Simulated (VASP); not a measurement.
# TaN (Fm-3m) in VASP: single point with PBE+D3(BJ)

Aim: the single point of TaN with PBE+D3(BJ).

Everything below comes from runs of VASP 6.6.1. Logs are shortened: lines on timing, memory, paths and dates and some standing lists are left out, and cuts for length are marked.

### 1 The cell of the first run

Symmetry: Fm-3m, No. 225, cubic system. Conventional cell: a = 4.384 Å, b = 4.384 Å, c = 4.384 Å, α = 90.00°, β = 90.00°, γ = 90.00°. Ta (site symmetry m-3m) has 6 N at 2.19 Å within 2.9 Å. N (site symmetry m-3m) has 6 Ta at 2.19 Å within 2.9 Å.

### 2 Single point, PBE+D3(BJ)

File INCAR:

```
SYSTEM = TaN
ALGO     = Normal         ! electronic algorithm
EDIFF    = 1E-6           ! SCF threshold, eV
ENCUT    = 700            ! plane-wave cutoff, eV
GGA      = PE             ! functional
GGA_COMPAT= .False.      
ISIF     = 2              ! what is computed and relaxed
ISMEAR   = 0              ! smearing method
IVDW     = 12             ! dispersion correction
LASPH    = .True.         ! aspherical terms in the spheres
LCHARG   = .False.        ! write CHGCAR
LREAL    = .False.        ! projectors in reciprocal space
LWAVE    = .False.        ! write WAVECAR
NBANDS   = 16             ! bands
NELM     = 120            ! most SCF steps
PREC     = Accurate       ! precision mode
SIGMA    = 0.1            ! smearing width, eV
```

File KPOINTS:

```
k-points
0
Gamma
  16 16 16
  0 0 0
```

File POSCAR:

```
TaN
1.0
    0.0000000000      2.1921251125      2.1921251125
    2.1921251125      0.0000000000      2.1921251125
    2.1921251125      2.1921251125      0.0000000000
Ta N
1 1
Direct
    0.0000000000      0.0000000000      0.0000000000
    0.5000000000      0.5000000000      0.5000000000
```

Potentials or basis: VASP PAW PBE potentials, release 64 (Ta_sv_GW, N).

Started as:

```sh
$ cat potpaw_PBE.64/Ta_sv_GW/POTCAR potpaw_PBE.64/N/POTCAR > POTCAR
$ mpirun -np 1 vasp_std > vasp.out
```

OUTCAR:

```text
SYSTEM = TaN
   EDIFF = 1E-6
   ENCUT = 700
   GGA = PE
   ISIF = 2
   ISMEAR = 0
   IVDW = 12
   LASPH = .True.
   LREAL = .False.
   NELM = 120
   PREC = Accurate
 IVDW          = 12

 ion  position               nearest neighbor table
   1  0.000  0.000  0.000-   2 2.19   2 2.19   2 2.19   2 2.19   2 2.19   2 2.19
   2  0.500  0.500  0.500-   1 2.19   1 2.19   1 2.19   1 2.19   1 2.19   1 2.19

  LATTYP: Found a face centered cubic cell.
 ALAT       =     4.3842502250

  Lattice vectors:

 A1 = (   0.0000000000,   2.1921251125,   2.1921251125)
 A2 = (   2.1921251125,   0.0000000000,   2.1921251125)
 A3 = (   2.1921251125,   2.1921251125,   0.0000000000)

Analysis of symmetry for initial positions (statically):
=====================================================================
 Subroutine PRICEL returns:
 Original cell was already a primitive cell.

 Routine SETGRP: Setting up the symmetry group for a
 face centered cubic supercell.

 Subroutine GETGRP returns: Found 48 space group operations
 (whereof 48 operations were pure point group operations)
 out of a pool of 48 trial point group operations.

The static configuration has the point symmetry O_h .

Analysis of symmetry for dynamics (positions and initial velocities):
=====================================================================
 Subroutine PRICEL returns:
 Original cell was already a primitive cell.

 Routine SETGRP: Setting up the symmetry group for a
 face centered cubic supercell.

 Subroutine GETGRP returns: Found 48 space group operations
 (whereof 48 operations were pure point group operations)
 out of a pool of 48 trial point group operations.

The dynamic configuration has the point symmetry O_h .

 Subroutine INISYM returns: Found 48 space group operations
 (whereof 48 operations are pure point group operations),
 and found     1 'primitive' translations

----------------------------------------------------------------------------------------

                                     Primitive cell

  volume of cell :      21.0681

  direct lattice vectors                    reciprocal lattice vectors
     0.000000000  2.192125112  2.192125112    -0.228089171  0.228089171  0.228089171
     2.192125112  0.000000000  2.192125112     0.228089171 -0.228089171  0.228089171
     2.192125112  2.192125112  0.000000000     0.228089171  0.228089171 -0.228089171

  length of vectors
     3.100133065  3.100133065  3.100133065     0.395062033  0.395062033  0.395062033

  position of ions in fractional coordinates (direct lattice)
     0.000000000  0.000000000  0.000000000
[... 79 lines left out ...]
   LREAL  =      F    real-space projection
   EDIFFG = 0.1E-04   stopping-criterion for IOM
   NSW    =      0    number of steps for IOM
   IBRION =     -1    ionic relax: 0-MD 1-quasi-New 2-CG
   NFREE  =      0    steps in history (QN), initial steepest desc. (CG)
   ISIF   =      2    stress and relaxation
   ISYM   =      2    0-nonsym 1-usesym 2-fastsym
   POTIM  = 0.5000    time-step for ionic-motion
   TEBEG  =    0.0;   TEEND  =   0.0 temperature during run
   PSTRESS=    0.0 pullay stress
   NELECT =      18.0000    total number of electrons
   NUPDOWN=      -1.0000    fix difference up-down
   EMIN   =  10.00;   EMAX   =-10.00  energy-range for DOS
   EFERMI =   0.00;   METHOD = LEGACY
   ISMEAR =     0;   SIGMA  =   0.10  broadening in eV -4-tet -1-fermi 0-gaus
   EFERMI_NEDOS =   21; number of points for ismear=-14 and -15
   IALGO  =     38    algorithm
   IMIX   =      4    mixing-type and parameters
     AMIX     =   0.40;   BMIX     =  1.00
     AMIX_MAG =   1.60;   BMIX_MAG =  1.00
  volume/ion in A,a.u.               =      10.53        71.09
  Fermi-wavevector in a.u.,A,eV,Ry     =   1.553425  2.935548 32.832622  2.413130
  Thomas-Fermi vector in A             =   2.657658
   LORBIT       =      0    0 simple, 1 ext, 2 COOP (PROOUT), +10 PAW based schemes
   GGA     = PE    functional components
   LHFCALC =     F    Hartree Fock is set to
   AEXX    =    0.0000 exact exchange contribution
   IVDW    =    12    specifies the selected vdW correction
   LEPSILON=     F    determine dielectric tensor
   LRPA    =     F    only Hartree local field effects (RPA)
 non-spin polarized calculation
 Gauss-broadening in eV      SIGMA  =   0.10
  energy-cutoff  :      700.00
  volume of cell :       21.07
 maximum number of plane-waves:       905
   NGX = 13   NGY = 13   NGZ = 13

 number of electron      18.0000000 magnetization

 Free energy of the ion-electron system (eV)
  ---------------------------------------------------
  ext. energy  EPLUGINS =         0.00000000
  ---------------------------------------------------
  free energy    TOTEN  =       -24.34769064 eV

  energy without entropy =      -24.34203105  energy(sigma->0) =      -24.34486084

 E-fermi :  13.9521     XC(G=0): -13.8363

 val. band max:       13.9366594442   @ k =  -0.2500   0.3750   0.1250
 cond. band min:      13.9535716970   @ k =  -0.3125   0.3125   0.1250
 fundamental gap:      0.0169122528
 Fermi energy:        13.9520755003

 k-point     1 :       0.0000    0.0000    0.0000
  band No.  band energies     occupation
      1     -55.6008      2.00000
      2     -21.7759      2.00000
      3     -21.7759      2.00000
      4     -21.7759      2.00000
      5      -4.9678      2.00000
      6      10.1032      2.00000
[... 433 lines left out ...]
      3     -21.7987      2.00000
      4     -21.7781      2.00000
      5      -4.7169      2.00000
      6       8.8925      2.00000
[... 8 lines left out ...]
     15      23.8922      0.00000
     16      35.1370      0.00000

 [... further k-points ...]

------------------------ aborting loop because EDIFF is reached ----------------------------------------

 Edisp (eV)   -0.95390

 E8    (eV) :    -0.4412

  FORCE on cell =-STRESS in cart. coord.  units (eV):
  Direction    XX          YY          ZZ          XY          YZ          ZX
  --------------------------------------------------------------------------------------
  -------------------------------------------------------------------------------------
  Total       0.02249     0.02249     0.02249     0.00000     0.00000    -0.00000
  in kB       1.71065     1.71065     1.71065     0.00000     0.00000    -0.00000
  external pressure =        1.71 kB  Pullay stress =        0.00 kB

 VOLUME and BASIS-vectors are now :
 -----------------------------------------------------------------------------
  energy-cutoff  :      700.00
  volume of cell :       21.07
      direct lattice vectors                 reciprocal lattice vectors
     0.000000000  2.192125112  2.192125112    -0.228089171  0.228089171  0.228089171
     2.192125112  0.000000000  2.192125112     0.228089171 -0.228089171  0.228089171
     2.192125112  2.192125112  0.000000000     0.228089171  0.228089171 -0.228089171

 POSITION                                       TOTAL-FORCE (eV/Angst)
 -----------------------------------------------------------------------------------
      0.00000      0.00000      0.00000         0.000000     -0.000000      0.000000
      2.19213      2.19213      2.19213         0.000000      0.000000     -0.000000
 -----------------------------------------------------------------------------------
    total drift:                                0.000000      0.000000      0.000000

  FREE ENERGIE OF THE ION-ELECTRON SYSTEM (eV)
  ---------------------------------------------------
  free  energy   TOTEN  =       -25.3015922855 eV

  energy  without entropy=      -25.2959326890  energy(sigma->0) =      -25.29876249
```

OSZICAR:

```text
N       E                     dE             d eps       ncg     rms          rms(c)
DAV:   1     0.119798046022E+03    0.11980E+03   -0.13173E+04  4640   0.148E+03
DAV:   2    -0.242526369593E+02   -0.14405E+03   -0.13703E+03  6456   0.361E+02
DAV:   3    -0.285486733138E+02   -0.42960E+01   -0.42862E+01  5240   0.596E+01
DAV:   4    -0.285755347212E+02   -0.26861E-01   -0.26860E-01  6384   0.534E+00
DAV:   5    -0.285761842135E+02   -0.64949E-03   -0.64949E-03  6280   0.495E-01    0.441E+01
DAV:   6    -0.244858507583E+02    0.40903E+01   -0.89068E+00  5736   0.277E+01    0.469E+01
DAV:   7    -0.243965520313E+02    0.89299E-01   -0.47446E-01  4816   0.592E+00    0.254E+01
DAV:   8    -0.243491447102E+02    0.47407E-01   -0.15037E-01  5808   0.332E+00    0.996E-01
DAV:   9    -0.243476868322E+02    0.14579E-02   -0.57066E-03  5512   0.715E-01    0.675E-01
DAV:  10    -0.243477010927E+02   -0.14260E-04   -0.13727E-03  4992   0.364E-01    0.113E-01
DAV:  11    -0.243477033041E+02   -0.22114E-05   -0.11548E-04  5584   0.114E-01    0.162E-01
DAV:  12    -0.243476902615E+02    0.13043E-04   -0.25244E-05  5672   0.487E-02    0.301E-02
DAV:  13    -0.243476906420E+02   -0.38046E-06   -0.23881E-06  4616   0.123E-02
   1 F= -.25301592E+02 E0= -.25298762E+02  d E =-.565960E-02
```

Run time: 72 s. Hardware: 1 thread of Intel Xeon Platinum 8375C at 2.90GHz (Ice Lake), shared host; peak memory 0.24 GiB.

What came out:

```yaml
Free_energy: -25.3016 eV
Pressure: 0.2 GPa
Band_gap_on_the_k_mesh: zero (bands 9 and 10 overlap by 4.06 eV)
Dispersion_energy_per_atom: -0.477 eV
```

Caveat: spin-orbit coupling is left out, which moves the levels of the heavy elements.
